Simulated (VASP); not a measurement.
# In (I4/mmm) in VASP: single point with PBEsol

Aim: the single point of In with PBEsol.

Everything below comes from runs of VASP 6.6.1. Logs are shortened: lines on timing, memory, paths and dates and some standing lists are left out, and cuts for length are marked.

## (1) The cell of the first run

The structure is tetragonal, space group I4/mmm (No. 139). Conventional cell: a = 3.125 Å, b = 3.125 Å, c = 5.218 Å, α = 90.00°, β = 90.00°, γ = 90.00°. In (site symmetry 4/mmm) has 12 In at 3.13 to 3.42 Å within 4.1 Å.

## (2) Single point, PBEsol

Input file INCAR:

```
SYSTEM = In
PREC     = Accurate       ! precision mode
ENCUT    = 500            ! plane-wave cutoff, eV
EDIFF    = 1E-6           ! SCF threshold, eV
ISMEAR   = 0              ! smearing method
SIGMA    = 0.05           ! smearing width, eV
LREAL    = .FALSE.        ! projectors in reciprocal space
LASPH    = .TRUE.         ! aspherical terms in the spheres
NELM     = 120            ! most SCF steps
ALGO     = Normal         ! electronic algorithm
ISIF     = 2              ! what is computed and relaxed
LWAVE    = .FALSE.        ! write WAVECAR
LCHARG   = .FALSE.        ! write CHGCAR
GGA      = PS             ! functional
NBANDS   = 12             ! bands
GGA_COMPAT= .FALSE.
```

Input file KPOINTS:

```
Automatic mesh
0
G
  6 6 8
  0 0 0
```

Input file POSCAR:

```
In
1.0
   -1.5625410490      1.5625410490      2.6089323326
    1.5625410490     -1.5625410490      2.6089323326
    1.5625410490      1.5625410490     -2.6089323326
In
1
Direct
    0.0000000000      0.0000000000      0.0000000000
```

Potentials or basis: VASP PAW PBE potentials, release 64 (In_d).

Launch:

```
$ cat potpaw_PBE.64/In_d/POTCAR > POTCAR
$ mpirun -np 1 vasp_std > vasp.out
```

OUTCAR:

```text
SYSTEM = In
   PREC = Accurate
   ENCUT = 500
   EDIFF = 1E-6
   ISMEAR = 0
   LREAL = .FALSE.
   LASPH = .TRUE.
   NELM = 120
   ISIF = 2
   GGA = PS

 ion  position               nearest neighbor table
   1  0.000  0.000  0.000-

  LATTYP: Found a body centered tetragonal cell.
 ALAT       =     3.1250820980
 C/A-ratio  =     1.6696728283

  Lattice vectors:

 A1 = (  -1.5625410490,   1.5625410490,   2.6089323326)
 A2 = (   1.5625410490,  -1.5625410490,   2.6089323326)
 A3 = (   1.5625410490,   1.5625410490,  -2.6089323326)

Analysis of symmetry for initial positions (statically):
=====================================================================
 Subroutine PRICEL returns:
 Original cell was already a primitive cell.

 Routine SETGRP: Setting up the symmetry group for a
 body centered tetragonal supercell.

 Subroutine GETGRP returns: Found 16 space group operations
 (whereof 16 operations were pure point group operations)
 out of a pool of 16 trial point group operations.

The static configuration has the point symmetry D_4h.

Analysis of symmetry for dynamics (positions and initial velocities):
=====================================================================
 Subroutine PRICEL returns:
 Original cell was already a primitive cell.

 Routine SETGRP: Setting up the symmetry group for a
 body centered tetragonal supercell.

 Subroutine GETGRP returns: Found 16 space group operations
 (whereof 16 operations were pure point group operations)
 out of a pool of 16 trial point group operations.

The dynamic configuration has the point symmetry D_4h.

 Subroutine INISYM returns: Found 16 space group operations
 (whereof 16 operations are pure point group operations),
 and found     1 'primitive' translations

----------------------------------------------------------------------------------------

                                     Primitive cell

  volume of cell :      25.4792

  direct lattice vectors                    reciprocal lattice vectors
    -1.562541049  1.562541049  2.608932333     0.000000000  0.319991593  0.191649279
     1.562541049 -1.562541049  2.608932333     0.319991593  0.000000000  0.191649279
     1.562541049  1.562541049 -2.608932333     0.319991593  0.319991593  0.000000000

  length of vectors
     3.419005261  3.419005261  3.419005261     0.372993386  0.372993386  0.452536451

  position of ions in fractional coordinates (direct lattice)
     0.000000000  0.000000000  0.000000000

  ion indices of the primitive-cell ions
   primitive index   ion index
                 1           1

----------------------------------------------------------------------------------------

 KPOINTS: Automatic mesh

Automatic generation of k-mesh.
 Grid dimensions read from file:
 generate k-points for:    6    6    8

 Generating k-lattice:

  Cartesian coordinates                     Fractional coordinates (reciprocal lattice)
     0.000000000  0.053331932  0.031941546     0.166666667  0.000000000  0.000000000
     0.053331932  0.000000000  0.031941546     0.000000000  0.166666667  0.000000000
     0.039998949  0.039998949  0.000000000     0.000000000  0.000000000  0.125000000

  Length of vectors
     0.062165564  0.062165564  0.056567056

  Shift w.r.t. Gamma in fractional coordinates (k-lattice)
     0.000000000  0.000000000  0.000000000

 -----------------------------------------------------------------------------
|                                                                             |
|           W    W    AA    RRRRR   N    N  II  N    N   GGGG   !!!           |
|           W    W   A  A   R    R  NN   N  II  NN   N  G    G  !!!           |
|           W    W  A    A  R    R  N N  N  II  N N  N  G       !!!           |
|           W WW W  AAAAAA  RRRRR   N  N N  II  N  N N  G  GGG   !            |
|           WW  WW  A    A  R   R   N   NN  II  N   NN  G    G                |
|           W    W  A    A  R    R  N    N  II  N    N   GGGG   !!!           |
|                                                                             |
|     Your reciprocal lattice and k-lattice belong to different lattice       |
|     classes:                                                                |
|                                                                             |
|        The reciprocal lattice is body-centered tetragonal,                  |
|        whereas your k-lattice is base-centered monoclinic.                  |
|                                                                             |
|     Results are often still useful ...                                      |
|                                                                             |
 -----------------------------------------------------------------------------

 WARNING: IBZKPT: internal override: KBLOWUP is changed to .FALSE.
      ... skipping the blow-up phase ...

 Subroutine IBZKPT returns following result:
 ===========================================

 Found     81 irreducible k-points:

 Following reciprocal coordinates:
            Coordinates               Weight
  0.000000  0.000000  0.000000      1.000000
  0.166667  0.000000  0.000000      4.000000
  0.333333  0.000000  0.000000      4.000000
  0.500000  0.000000  0.000000      4.000000
  0.166667  0.166667  0.000000      2.000000
  0.333333  0.166667  0.000000      8.000000
[... 16 lines left out ...]
 -0.333333  0.166667  0.125000      4.000000
 -0.166667  0.166667  0.125000      4.000000
 [... further k-points ...]
   k-points           NKPTS =     81   k-points in BZ     NKDIM =     81   number of bands    NBANDS=     12
   number of dos      NEDOS =    301   number of ions     NIONS =      1
   total plane-waves  NPLWV =  21952
   dimension x,y,z NGX =    28 NGY =   28 NGZ =   28
   dimension x,y,z NGXF=    56 NGYF=   56 NGZF=   56
   ions per type =               1
   NGX,Y,Z   is equivalent  to a cutoff of  13.61, 13.61, 13.61 a.u.
   NGXF,Y,Z  is equivalent  to a cutoff of  27.23, 27.23, 27.23 a.u.
 SYSTEM =  In
   PREC   = accura    normal or accurate (medium, high low for compatibility)
   ISTART =      0    job   : 0-new  1-cont  2-samecut
   ICHARG =      2    charge: 1-file 2-atom 10-const
   ISPIN  =      1    spin polarized calculation?
   LNONCOLLINEAR =      F non collinear calculations
   LSORBIT =      F    spin-orbit coupling
   LASPH  =      T    aspherical Exc in radial PAW
   ENCUT  =  500.0 eV  36.75 Ry    6.06 a.u.   6.23  6.23  6.23*2*pi/ulx,y,z
   NELM   =    120;   NELMIN=  2; NELMDL= -5     # of ELM steps
   EDIFF  = 0.1E-05   stopping-criterion for ELM
   LREAL  =      F    real-space projection
   EDIFFG = 0.1E-04   stopping-criterion for IOM
   NSW    =      0    number of steps for IOM
   IBRION =     -1    ionic relax: 0-MD 1-quasi-New 2-CG
   NFREE  =      0    steps in history (QN), initial steepest desc. (CG)
   ISIF   =      2    stress and relaxation
   ISYM   =      2    0-nonsym 1-usesym 2-fastsym
   POTIM  = 0.5000    time-step for ionic-motion
   TEBEG  =    0.0;   TEEND  =   0.0 temperature during run
   PSTRESS=    0.0 pullay stress
   NELECT =      13.0000    total number of electrons
   NUPDOWN=      -1.0000    fix difference up-down
   EMIN   =  10.00;   EMAX   =-10.00  energy-range for DOS
   EFERMI =   0.00;   METHOD = LEGACY
   ISMEAR =     0;   SIGMA  =   0.05  broadening in eV -4-tet -1-fermi 0-gaus
   EFERMI_NEDOS =   21; number of points for ismear=-14 and -15
   IALGO  =     38    algorithm
   IMIX   =      4    mixing-type and parameters
     AMIX     =   0.40;   BMIX     =  1.00
     AMIX_MAG =   1.60;   BMIX_MAG =  1.00
  volume/ion in A,a.u.               =      25.48       171.94
  Fermi-wavevector in a.u.,A,eV,Ry     =   1.308160  2.472063 23.283398  1.711281
  Thomas-Fermi vector in A             =   2.438845
   LORBIT       =      0    0 simple, 1 ext, 2 COOP (PROOUT), +10 PAW based schemes
   GGA     = PS    functional components
   LHFCALC =     F    Hartree Fock is set to
   AEXX    =    0.0000 exact exchange contribution
   IVDW    =     0    specifies the selected vdW correction
   LEPSILON=     F    determine dielectric tensor
   LRPA    =     F    only Hartree local field effects (RPA)
 non-spin polarized calculation
 Gauss-broadening in eV      SIGMA  =   0.05
  energy-cutoff  :      500.00
  volume of cell :       25.48
 maximum number of plane-waves:       656
 NGX is ok and might be reduce to    28

 number of electron      13.0000001 magnetization

 Free energy of the ion-electron system (eV)
  ---------------------------------------------------
  ext. energy  EPLUGINS =         0.00000000
  ---------------------------------------------------
  free energy    TOTEN  =        -2.98965519 eV

  energy without entropy =       -2.98923586  energy(sigma->0) =       -2.98944553

 E-fermi :   7.6470     XC(G=0): -10.5286

 val. band max:        7.6060260983   @ k =   0.3333   0.1667   0.0000
 cond. band min:       7.7515093293   @ k =  -0.1667   0.1667   0.3750
 fundamental gap:      0.1454832309
 Fermi energy:         7.6469582753

 k-point     1 :       0.0000    0.0000    0.0000
  band No.  band energies     occupation
      1      -7.1133      2.00000
      2      -6.8803      2.00000
      3      -6.8284      2.00000
      4      -6.8284      2.00000
      5      -6.6221      2.00000
      6      -2.0966      2.00000
      7      18.4573      0.00000
      8      18.4573      0.00000
      9      18.5307      0.00000
     10      19.5431      0.00000
     11      20.8615      0.00000
     12      21.9514      0.00000

 k-point     2 :       0.1667    0.0000    0.0000
  band No.  band energies     occupation
      1      -7.0586      2.00000
      2      -6.8839      2.00000
      3      -6.8109      2.00000
      4      -6.7944      2.00000
      5      -6.6512      2.00000
      6      -1.4638      2.00000
      7      13.8161      0.00000
      8      16.7891      0.00000
      9      18.1718      0.00000
     10      19.0844      0.00000
     11      19.7345      0.00000
     12      23.5071      0.00000
[... 316 lines left out ...]
 k-point    24 :      -0.1667    0.1667    0.1250
  band No.  band energies     occupation
      1      -6.9991      2.00000
      2      -6.9187      2.00000
      3      -6.7624      2.00000
      4      -6.7346      2.00000
      5      -6.7079      2.00000
      6      -0.6262      2.00000
      7      12.0313      0.00000
      8      13.0415      0.00000
      9      19.3172      0.00000
     10      20.4288      0.00000
     11      21.4019      0.00000
     12      22.1905      0.00000

 [... further k-points ...]

------------------------ aborting loop because EDIFF is reached ----------------------------------------

  FORCE on cell =-STRESS in cart. coord.  units (eV):
  Direction    XX          YY          ZZ          XY          YZ          ZX
  --------------------------------------------------------------------------------------
  -------------------------------------------------------------------------------------
  Total        0.2770508      0.2770508     -0.3565165      0.0000000      0.0000000      0.0000000
  in kB       17.4214499     17.4214499    -22.4183974      0.0000000      0.0000000      0.0000000
  external PRESSURE =       4.1415008 kB  Pullay stress =       0.0000000 kB

 VOLUME and BASIS-vectors are now :
 -----------------------------------------------------------------------------
  energy-cutoff  :      500.00
  volume of cell :       25.48
      direct lattice vectors                 reciprocal lattice vectors
    -1.562541049  1.562541049  2.608932333     0.000000000  0.319991593  0.191649279
     1.562541049 -1.562541049  2.608932333     0.319991593  0.000000000  0.191649279
     1.562541049  1.562541049 -2.608932333     0.319991593  0.319991593  0.000000000

 POSITION                                       TOTAL-FORCE (eV/Angst)
 -----------------------------------------------------------------------------------
      0.00000      0.00000      0.00000        -0.000000      0.000000     -0.000000
 -----------------------------------------------------------------------------------
    total drift:                                0.000000     -0.000000     -0.000000

  FREE ENERGIE OF THE ION-ELECTRON SYSTEM (eV)
  ---------------------------------------------------
  free  energy   TOTEN  =        -2.9896551922 eV

  energy  without entropy=       -2.9892358602  energy(sigma->0) =       -2.98944553
```

Wall time 25 s (1 thread of Intel Xeon 8481C, shared host); peak memory 0.17 GiB.

Results:

| Property | Result |
| --- | --- |
| Free energy | -2.9897 eV |
| Pressure | 0.4 GPa |
| Band gap on the k mesh | zero (an odd number of electrons rules out a gap without spin polarisation) |

Stress tensor (GPa, compression positive):
```
 1.74  0.00  0.00
 0.00  1.74  0.00
 0.00  0.00 -2.24
```

Levels at points of the mesh, in eV from the Fermi level:
| k point | band 2 | band 3 | band 4 | band 5 | band 6 | band 7 | band 8 | band 9 | band 10 | band 11 |
| --- | --- | --- | --- | --- | --- | --- | --- | --- | --- | --- |
| (0.00, 0.00, 0.00) | -14.53 | -14.48 | -14.48 | -14.27 | -9.74 | 10.81 | 10.81 | 10.88 | 11.90 | 13.21 |
| (0.50, 0.00, 0.00) | -14.66 | -14.46 | -14.26 | -14.18 | -4.26 | -3.47 | 6.42 | 10.20 | 10.40 | 11.88 |
| (0.50, 0.50, 0.00) | -14.73 | -14.28 | -14.24 | -14.05 | -1.68 | -0.99 | 3.00 | 4.02 | 6.80 | 7.27 |
| (0.50, 0.50, 0.50) | -14.71 | -14.20 | -14.20 | -14.20 | -3.95 | -3.25 | 5.74 | 5.74 | 9.18 | 9.45 |

Caveat: the PAW data sets were made with another functional, which shifts forces and pressure a little; spin-orbit coupling is left out, which moves the levels of the heavy elements.

The gap in the log of VASP goes by the Fermi energy; the results here count the filled bands.